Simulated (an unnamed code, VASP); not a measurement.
**One calculation of YAlC6N6, two programs**

INCAR

```
PREC = Accurate
ENCUT = 600
EDIFF = 1E-6
ISMEAR = 0
SIGMA = 0.1
LREAL = False
LASPH = True
NELM = 80
ALGO = Normal
ISIF = 3
LWAVE = False
LCHARG = False
GGA = PE
IBRION = 2
NSW = 90
EDIFFG = -0.04
```

Contents of KPOINTS:

```
Automatic mesh
0
Gamma
  4 4 4
```

The input POSCAR:

```
YAlC6N6
1.0
    0.0000000000      5.2385000000      5.2385000000
    5.2385000000      0.0000000000      5.2385000000
    5.2385000000      5.2385000000      0.0000000000
Y Al C N
1 1 6 6
Direct
    0.0000000000      0.0000000000      0.0000000000
    0.5000000000      0.5000000000      0.5000000000
    0.7989882600      0.2010117400      0.2010117400
    0.2010117400      0.7989882600      0.2010117400
    0.2010117400      0.2010117400      0.7989882600
    0.2010117400      0.7989882600      0.7989882600
    0.7989882600      0.2010117400      0.7989882600
    0.7989882600      0.7989882600      0.2010117400
    0.6873150700      0.3126849300      0.3126849300
    0.3126849300      0.6873150700      0.3126849300
    0.3126849300      0.3126849300      0.6873150700
    0.3126849300      0.6873150700      0.6873150700
    0.6873150700      0.3126849300      0.6873150700
    0.6873150700      0.6873150700      0.3126849300
```

Input for the unnamed code:

```yaml
crystal:
  lattice:
    - [0.0, 5.2385, 5.2385]
    - [5.2385, 0.0, 5.2385]
    - [5.2385, 5.2385, 0.0]
  atoms:
    - { symbol: "Y", position: [0.0, 0.0, 0.0] }
    - { symbol: Al, position: [0.5, 0.5, 0.5] }
    - { symbol: C, position: [0.79898826, 0.20101174, 0.20101174] }
    - { symbol: C, position: [0.20101174, 0.79898826, 0.20101174] }
    - { symbol: C, position: [0.20101174, 0.20101174, 0.79898826] }
    - { symbol: C, position: [0.20101174, 0.79898826, 0.79898826] }
    - { symbol: C, position: [0.79898826, 0.20101174, 0.79898826] }
    - { symbol: C, position: [0.79898826, 0.79898826, 0.20101174] }
    - { symbol: "N", position: [0.68731507, 0.31268493, 0.31268493] }
    - { symbol: "N", position: [0.31268493, 0.68731507, 0.31268493] }
    - { symbol: "N", position: [0.31268493, 0.31268493, 0.68731507] }
    - { symbol: "N", position: [0.31268493, 0.68731507, 0.68731507] }
    - { symbol: "N", position: [0.68731507, 0.31268493, 0.68731507] }
    - { symbol: "N", position: [0.68731507, 0.68731507, 0.31268493] }
basis:
  ecutwfc: 420
kpoints:
  mp_grid: { grid: [4, 4, 4] }
hamiltonian:
  xc: pbe
scf:
  occupations: { method: gaussian, width: 0.1 }
  lower_state_search: "off"
output:
  forces: true
  stress: true
  eigenvalues: true
relax:
  adjacent_minimum: "off"
  f_tol: 0.04
  max_steps: 70
  cell: { stress_tol: 0.4 }
```

Alike in both runs: task relaxation of cell and atoms; functional PBE; k mesh 4 × 4 × 4; occupations gaussian, width 0.1 eV; no spin polarisation.

```csv
,VASP,unnamed code
version,VASP 6.6.1,unnamed code
potentials or method,"VASP PAW PBE potentials, release 64 (Y_sv, Al, C, N)","scalar-relativistic, plane waves, PAW"
plane-wave cutoff (eV),600,420
valence electrons in the cell,68,68
```

```csv
,VASP,unnamed code,unnamed code less VASP
"gap on the k mesh at the Fermi level, each at its own relaxed structure (eV)",4.47,4.49,+0.017
relaxed volume (Å³/atom),25.81,25.68,-0.135
relaxed length of the cell vector where the two differ most in proportion (Å),7.995,7.981,-0.0140
```

Noted on VASP's run: the standard files for N, O and F lose accuracy on very short bonds; the volume moved by over 15 %.

Time and hardware:

- unnamed code: 33 s of wall time on 1 thread of an Intel Xeon 6975P-C (Granite Rapids), started by `dft run input.yaml --threads 1 --pin off --max-ram 2560MiB --backend cpu --events-out ev --progress --plain --runs-dir out`.

Each run was timed once on a host shared with other jobs, which can slow it. The unnamed code's time covers its whole relaxation, of 8 steps. The unnamed code was a development build. These times show the scale of the cost.
